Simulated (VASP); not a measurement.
# Nb4GaSe8 (F-43m) in VASP: single point with LDA

Aim: the single point of Nb4GaSe8 with LDA.

All numbers are computed with VASP 6.6.1; they aren't measurements. Logs are shortened: lines on timing, memory, paths and dates and some standing lists are left out, and cuts for length are marked.

### Step 1. The cell of the first run

The structure is cubic, space group F-43m (No. 216). Conventional cell: a = 10.432 Å, b = 10.432 Å, c = 10.432 Å, α = 90.00°, β = 90.00°, γ = 90.00°. Within 3.3 Å of Nb (site symmetry 3m) lie 6 Se at 2.54 to 2.78 Å and 3 Nb at 3.04 Å. Se (site symmetry 3m) has 3 Nb at 2.54 Å and 3 Se at 3.37 Å within 3.4 Å. Within 3.2 Å of Se (site symmetry 3m) lie 1 Ga at 2.43 Å and 3 Nb at 2.78 Å. Ga (site symmetry -43m) has 4 Se at 2.43 Å within 3.2 Å.

### Step 2. Single point, LDA

INCAR reads:

```
SYSTEM = Nb4GaSe8
PREC = Accurate
ENCUT = 500
EDIFF = 1E-6
ISMEAR = -1
SIGMA = 0.1
LREAL = .FALSE.
LASPH = .TRUE.
NELM = 120
ALGO = Normal
ISIF = 2
LWAVE = .FALSE.
LCHARG = .FALSE.
NBANDS = 68
GGA_COMPAT = .FALSE.
```

KPOINTS reads:

```
regular mesh
0
G
  6 6 6
  0 0 0
```

POSCAR reads:

```
Nb4GaSe8
1.0
    0.0000000000      5.2158780000      5.2158780000
    5.2158780000      0.0000000000      5.2158780000
    5.2158780000      5.2158780000      0.0000000000
Nb Se Ga
4 8 1
Direct
    0.3969000000      0.3969000000      0.3969000000
    0.8093000000      0.3969000000      0.3969000000
    0.3969000000      0.3969000000      0.8093000000
    0.3969000000      0.8093000000      0.3969000000
    0.6357000000      0.6357000000      0.6357000000
    0.0929000000      0.6357000000      0.6357000000
    0.6357000000      0.6357000000      0.0929000000
    0.6357000000      0.0929000000      0.6357000000
    0.1344000000      0.1344000000      0.1344000000
    0.5968000000      0.1344000000      0.1344000000
    0.1344000000      0.1344000000      0.5968000000
    0.1344000000      0.5968000000      0.1344000000
    0.0000000000      0.0000000000      0.0000000000
```

Potentials or basis: VASP PAW LDA potentials, release 64 (Nb_sv, Se, Ga_d).

Run with:

```
$ cat potpaw_LDA.64/Nb_sv/POTCAR potpaw_LDA.64/Se/POTCAR potpaw_LDA.64/Ga_d/POTCAR > POTCAR
$ mpirun -np 1 vasp_std > vasp.out
```

OUTCAR:

```text
SYSTEM = Nb4GaSe8
   PREC = Accurate
   ENCUT = 500
   EDIFF = 1E-6
   ISMEAR = -1
   LREAL = .FALSE.
   LASPH = .TRUE.
   NELM = 120
   ISIF = 2

 ion  position               nearest neighbor table
   1  0.397  0.397  0.397-   6 2.54   7 2.54   8 2.54  10 2.78  11 2.78  12 2.78   2 3.04   3 3.04
                             4 3.04
   2  0.809  0.397  0.397-   5 2.54   7 2.54   8 2.54  11 2.78  12 2.78   9 2.78   1 3.04   3 3.04
                             4 3.04
   3  0.397  0.397  0.809-   5 2.54   6 2.54   8 2.54  10 2.78  12 2.78   9 2.78   1 3.04   2 3.04
                             4 3.04
   4  0.397  0.809  0.397-   5 2.54   6 2.54   7 2.54  10 2.78  11 2.78   9 2.78   1 3.04   2 3.04
                             3 3.04
   5  0.636  0.636  0.636-   2 2.54   3 2.54   4 2.54
   6  0.093  0.636  0.636-   1 2.54   3 2.54   4 2.54
   7  0.636  0.636  0.093-   1 2.54   2 2.54   4 2.54
   8  0.636  0.093  0.636-   1 2.54   2 2.54   3 2.54
   9  0.134  0.134  0.134-  13 2.43   3 2.78   4 2.78   2 2.78
  10  0.597  0.134  0.134-  13 2.43   4 2.78   3 2.78   1 2.78
  11  0.134  0.134  0.597-  13 2.43   4 2.78   2 2.78   1 2.78
  12  0.134  0.597  0.134-  13 2.43   3 2.78   2 2.78   1 2.78
  13  0.000  0.000  0.000-   9 2.43  10 2.43  11 2.43  12 2.43

  LATTYP: Found a face centered cubic cell.
 ALAT       =    10.4317560000

  Lattice vectors:

 A1 = (   0.0000000000,   5.2158780000,   5.2158780000)
 A2 = (   5.2158780000,   0.0000000000,   5.2158780000)
 A3 = (   5.2158780000,   5.2158780000,   0.0000000000)

Analysis of symmetry for initial positions (statically):
=====================================================================
 Subroutine PRICEL returns:
 Original cell was already a primitive cell.

 Routine SETGRP: Setting up the symmetry group for a
 face centered cubic supercell.

 Subroutine GETGRP returns: Found 24 space group operations
 (whereof 24 operations were pure point group operations)
 out of a pool of 48 trial point group operations.

The static configuration has the point symmetry T_d .

Analysis of symmetry for dynamics (positions and initial velocities):
=====================================================================
 Subroutine PRICEL returns:
 Original cell was already a primitive cell.

 Routine SETGRP: Setting up the symmetry group for a
 face centered cubic supercell.

 Subroutine GETGRP returns: Found 24 space group operations
 (whereof 24 operations were pure point group operations)
 out of a pool of 48 trial point group operations.

The dynamic configuration has the point symmetry T_d .

 Subroutine INISYM returns: Found 24 space group operations
 (whereof 24 operations are pure point group operations),
 and found     1 'primitive' translations

----------------------------------------------------------------------------------------

                                     Primitive cell

  volume of cell :     283.7999

  direct lattice vectors                    reciprocal lattice vectors
     0.000000000  5.215878000  5.215878000    -0.095861138  0.095861138  0.095861138
     5.215878000  0.000000000  5.215878000     0.095861138 -0.095861138  0.095861138
     5.215878000  5.215878000  0.000000000     0.095861138  0.095861138 -0.095861138

  length of vectors
     7.376365407  7.376365407  7.376365407     0.166036361  0.166036361  0.166036361

  position of ions in fractional coordinates (direct lattice)
     0.396900000  0.396900000  0.396900000
     0.809300000  0.396900000  0.396900000
     0.396900000  0.396900000  0.809300000
     0.396900000  0.809300000  0.396900000
     0.635700000  0.635700000  0.635700000
     0.092900000  0.635700000  0.635700000
     0.635700000  0.635700000  0.092900000
     0.635700000  0.092900000  0.635700000
     0.134400000  0.134400000  0.134400000
     0.596800000  0.134400000  0.134400000
     0.134400000  0.134400000  0.596800000
     0.134400000  0.596800000  0.134400000
     0.000000000  0.000000000  0.000000000

  ion indices of the primitive-cell ions
   primitive index   ion index
                 1           1
                 2           2
                 3           3
                 4           4
                 5           5
                 6           6
                 7           7
                 8           8
                 9           9
                10          10
                11          11
                12          12
                13          13

----------------------------------------------------------------------------------------

 KPOINTS: regular mesh

Automatic generation of k-mesh.
 Grid dimensions read from file:
 generate k-points for:    6    6    6

 Generating k-lattice:

  Cartesian coordinates                     Fractional coordinates (reciprocal lattice)
    -0.015976856  0.015976856  0.015976856     0.166666667  0.000000000  0.000000000
     0.015976856 -0.015976856  0.015976856     0.000000000  0.166666667  0.000000000
     0.015976856  0.015976856 -0.015976856     0.000000000  0.000000000  0.166666667

  Length of vectors
     0.027672727  0.027672727  0.027672727

  Shift w.r.t. Gamma in fractional coordinates (k-lattice)
     0.000000000  0.000000000  0.000000000

 Subroutine IBZKPT returns following result:
 ===========================================

 Found     16 irreducible k-points:

 Following reciprocal coordinates:
            Coordinates               Weight
  0.000000  0.000000  0.000000      1.000000
  0.166667  0.000000  0.000000      8.000000
  0.333333  0.000000  0.000000      8.000000
  0.500000  0.000000  0.000000      4.000000
  0.166667  0.166667  0.000000      6.000000
  0.333333  0.166667  0.000000     24.000000
[... 8 lines left out ...]
 -0.333333  0.333333  0.166667     24.000000
 -0.333333  0.500000  0.166667     12.000000
   k-points           NKPTS =     16   k-points in BZ     NKDIM =     16   number of bands    NBANDS=     68
   number of dos      NEDOS =    301   number of ions     NIONS =     13
   total plane-waves  NPLWV = 157464
   dimension x,y,z NGX =    54 NGY =   54 NGZ =   54
   dimension x,y,z NGXF=   108 NGYF=  108 NGZF=  108
   ions per type =               4   8   1
   NGX,Y,Z   is equivalent  to a cutoff of  12.17, 12.17, 12.17 a.u.
   NGXF,Y,Z  is equivalent  to a cutoff of  24.34, 24.34, 24.34 a.u.
 SYSTEM =  Nb4GaSe8
   PREC   = accura    normal or accurate (medium, high low for compatibility)
   ISTART =      0    job   : 0-new  1-cont  2-samecut
   ICHARG =      2    charge: 1-file 2-atom 10-const
   ISPIN  =      1    spin polarized calculation?
   LNONCOLLINEAR =      F non collinear calculations
   LSORBIT =      F    spin-orbit coupling
   LASPH  =      T    aspherical Exc in radial PAW
   ENCUT  =  500.0 eV  36.75 Ry    6.06 a.u.  13.45 13.45 13.45*2*pi/ulx,y,z
   NELM   =    120;   NELMIN=  2; NELMDL= -5     # of ELM steps
   EDIFF  = 0.1E-05   stopping-criterion for ELM
   LREAL  =      F    real-space projection
   EDIFFG = 0.1E-04   stopping-criterion for IOM
   NSW    =      0    number of steps for IOM
   IBRION =     -1    ionic relax: 0-MD 1-quasi-New 2-CG
   NFREE  =      0    steps in history (QN), initial steepest desc. (CG)
   ISIF   =      2    stress and relaxation
   ISYM   =      2    0-nonsym 1-usesym 2-fastsym
   POTIM  = 0.5000    time-step for ionic-motion
   TEBEG  =    0.0;   TEEND  =   0.0 temperature during run
   PSTRESS=    0.0 pullay stress
   NELECT =     113.0000    total number of electrons
   NUPDOWN=      -1.0000    fix difference up-down
   EMIN   =  10.00;   EMAX   =-10.00  energy-range for DOS
   EFERMI =   0.00;   METHOD = LEGACY
   ISMEAR =    -1;   SIGMA  =   0.10  broadening in eV -4-tet -1-fermi 0-gaus
   EFERMI_NEDOS =   21; number of points for ismear=-14 and -15
   IALGO  =     38    algorithm
   IMIX   =      4    mixing-type and parameters
     AMIX     =   0.40;   BMIX     =  1.00
     AMIX_MAG =   1.60;   BMIX_MAG =  1.00
  volume/ion in A,a.u.               =      21.83       147.32
  Fermi-wavevector in a.u.,A,eV,Ry     =   1.204380  2.275948 19.735677  1.450531
  Thomas-Fermi vector in A             =   2.340107
   LORBIT       =      0    0 simple, 1 ext, 2 COOP (PROOUT), +10 PAW based schemes
   GGA     = CA    functional components
   LHFCALC =     F    Hartree Fock is set to
   AEXX    =    0.0000 exact exchange contribution
   IVDW    =     0    specifies the selected vdW correction
   LEPSILON=     F    determine dielectric tensor
   LRPA    =     F    only Hartree local field effects (RPA)
 non-spin polarized calculation
  energy-cutoff  :      500.00
  volume of cell :      283.80
 maximum number of plane-waves:      7239
 NGX is ok and might be reduce to    54
   NGX = 27   NGY = 27   NGZ = 27

 number of electron     113.0000016 magnetization

 Free energy of the ion-electron system (eV)
  ---------------------------------------------------
  ext. energy  EPLUGINS =         0.00000000
  ---------------------------------------------------
  free energy    TOTEN  =       -92.95777101 eV

  energy without entropy =      -92.73930544  energy(sigma->0) =      -92.84853823

 E-fermi :   5.9494     XC(G=0): -10.5644

 val. band max:        5.9040675143   @ k =  -0.3333   0.5000   0.1667
 cond. band min:       5.9837733639   @ k =  -0.3333   0.3333   0.0000
 fundamental gap:      0.0797058496
 Fermi energy:         5.9493948870

 k-point     1 :       0.0000    0.0000    0.0000
  band No.  band energies     occupation
      1     -49.0627      2.00000
      2     -49.0067      2.00000
      3     -49.0067      2.00000
      4     -49.0067      2.00000
      5     -25.6591      2.00000
      6     -25.4215      2.00000
[... 60 lines left out ...]
     67       8.9242      0.00000
     68       9.0130      0.00000
[... 1063 lines left out ...]
     67       8.5401      0.00000
     68       8.8121      0.00000

------------------------ aborting loop because EDIFF is reached ----------------------------------------

  FORCE on cell =-STRESS in cart. coord.  units (eV):
  Direction    XX          YY          ZZ          XY          YZ          ZX
  --------------------------------------------------------------------------------------
  -------------------------------------------------------------------------------------
  Total       -7.0569253     -7.0569253     -7.0569253     -0.0000000      0.0000000     -0.0000000
  in kB      -39.8394957    -39.8394957    -39.8394957     -0.0000000      0.0000000     -0.0000000
  external PRESSURE =     -39.8394957 kB  Pullay stress =       0.0000000 kB

 VOLUME and BASIS-vectors are now :
 -----------------------------------------------------------------------------
  energy-cutoff  :      500.00
  volume of cell :      283.80
      direct lattice vectors                 reciprocal lattice vectors
     0.000000000  5.215878000  5.215878000    -0.095861138  0.095861138  0.095861138
     5.215878000  0.000000000  5.215878000     0.095861138 -0.095861138  0.095861138
     5.215878000  5.215878000  0.000000000     0.095861138  0.095861138 -0.095861138

 POSITION                                       TOTAL-FORCE (eV/Angst)
 -----------------------------------------------------------------------------------
      4.14036      4.14036      4.14036         0.113988      0.113988      0.113988
      4.14036      6.29139      6.29139         0.113988     -0.113988     -0.113988
      6.29139      6.29139      4.14036        -0.113988     -0.113988      0.113988
      6.29139      4.14036      6.29139        -0.113988      0.113988     -0.113988
      6.63147      6.63147      6.63147        -0.222363     -0.222363     -0.222363
      6.63147      3.80029      3.80029        -0.222363      0.222363      0.222363
      3.80029      3.80029      6.63147         0.222363      0.222363     -0.222363
      3.80029      6.63147      3.80029         0.222363     -0.222363      0.222363
      1.40203      1.40203      1.40203         0.143344      0.143344      0.143344
      1.40203      3.81385      3.81385         0.143344     -0.143344     -0.143344
      3.81385      3.81385      1.40203        -0.143344     -0.143344      0.143344
      3.81385      1.40203      3.81385        -0.143344      0.143344     -0.143344
      0.00000      0.00000      0.00000        -0.000000     -0.000000     -0.000000
 -----------------------------------------------------------------------------------
    total drift:                               -0.000001     -0.000001     -0.000001

  FREE ENERGIE OF THE ION-ELECTRON SYSTEM (eV)
  ---------------------------------------------------
  free  energy   TOTEN  =       -92.9577710143 eV

  energy  without entropy=      -92.7393054413  energy(sigma->0) =      -92.84853823
```

Run time: 11 min. Hardware: 1 thread of Oxide Virtual Turin-like, shared host; peak memory 0.42 GiB.

What came out:

```yaml
Free_energy: -92.9578 eV
Pressure: -4.0 GPa
Largest_force: 0.385 eV/Å
Band_gap_on_the_k_mesh: zero (an odd number of electrons rules out a gap without spin polarisation)
```

Forces on the atoms (eV/Å):
```
Nb   0.114  0.114  0.114
Nb   0.114 -0.114 -0.114
Nb  -0.114 -0.114  0.114
Nb  -0.114  0.114 -0.114
Se  -0.222 -0.222 -0.222
Se  -0.222  0.222  0.222
Se   0.222  0.222 -0.222
Se   0.222 -0.222  0.222
Se   0.143  0.143  0.143
Se   0.143 -0.143 -0.143
Se  -0.143 -0.143  0.143
Se  -0.143  0.143 -0.143
Ga   0.000  0.000  0.000
```

Caveat: the cell stands under tension; an odd number of electrons without spin polarisation forces a metal; a magnetic or distorted state may lie lower.

The gap in the log of VASP goes by the Fermi energy; the results here count the filled bands.